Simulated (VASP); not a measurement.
A run of VASP 6.6.1 is set up as follows.

Contents of POSCAR:

```
CdBr2
1.0
    2.0076641456      1.1591254349      6.5480459904
   -2.0076641456      1.1591254349      6.5480459904
    0.0000000000     -2.3182508699      6.5480459904
Cd Br
1 2
Direct
    0.0000000000      0.0000000000      0.0000000000
    0.2539391371      0.2539391371      0.2539391371
    0.7460608629      0.7460608629      0.7460608629
```

File INCAR.step1:

```
SYSTEM = CdBr2
PREC = Accurate
ENCUT = 600
ISMEAR = 0
SIGMA = 0.02
LREAL = .FALSE.
LASPH = .TRUE.
NELM = 60
GGA = PE
ALGO = Normal
EDIFF = 1E-4
LWAVE = .TRUE.
LCHARG = .FALSE.
```

The input INCAR.step2:

```
SYSTEM = CdBr2
PREC = Accurate
ENCUT = 600
EDIFF = 1E-6
ISMEAR = 0
SIGMA = 0.02
LREAL = .FALSE.
LASPH = .TRUE.
NELM = 60
ALGO = Normal
ISIF = 3
LWAVE = .FALSE.
LCHARG = .FALSE.
METAGGA = R2SCAN
LMIXTAU = .TRUE.
IBRION = 2
NSW = 90
EDIFFG = -0.02
ISTART = 1
```

The input KPOINTS:

```
Automatic mesh
0
G
  6 6 6
  0 0 0
```

Potentials or basis: VASP PAW PBE potentials, release 64 (Cd, Br).

Run with:

```sh
$ cat potpaw_PBE.64/Cd/POTCAR potpaw_PBE.64/Br/POTCAR > POTCAR
$ cp INCAR.step1 INCAR
$ mpirun -np 1 vasp_std > vasp.out
$ cp INCAR.step2 INCAR
$ mpirun -np 1 vasp_std > vasp.out
```

Question: Estimate the relaxed volume.

Answer: 30.63 Å³/atom.

Question: Predict the relaxed cell.

Answer: a = 6.957 Å, b = 6.957 Å, c = 6.957 Å, α = 33.61°, β = 33.61°, γ = 33.61°.

Step by step:
| step | energy change (eV) | largest force (eV/Å) | pressure (GPa) | volume (Å³) |
| --- | --- | --- | --- | --- |
| 1 | 0.0000 | 0.0334 | 0.18 | 91.43 |
| 2 | -0.0002 | 0.0087 | -0.06 | 91.90 |

Caveat: the PAW data sets were made with another functional, which shifts forces and pressure a little. Zero-point motion and thermal expansion aren't in these numbers.

Time and hardware: the r2SCAN cell relaxation behind this (3 atoms in its input) took 10 min on one MPI rank of AMD EPYC 9R45 (Zen 5). The host was shared with other jobs.
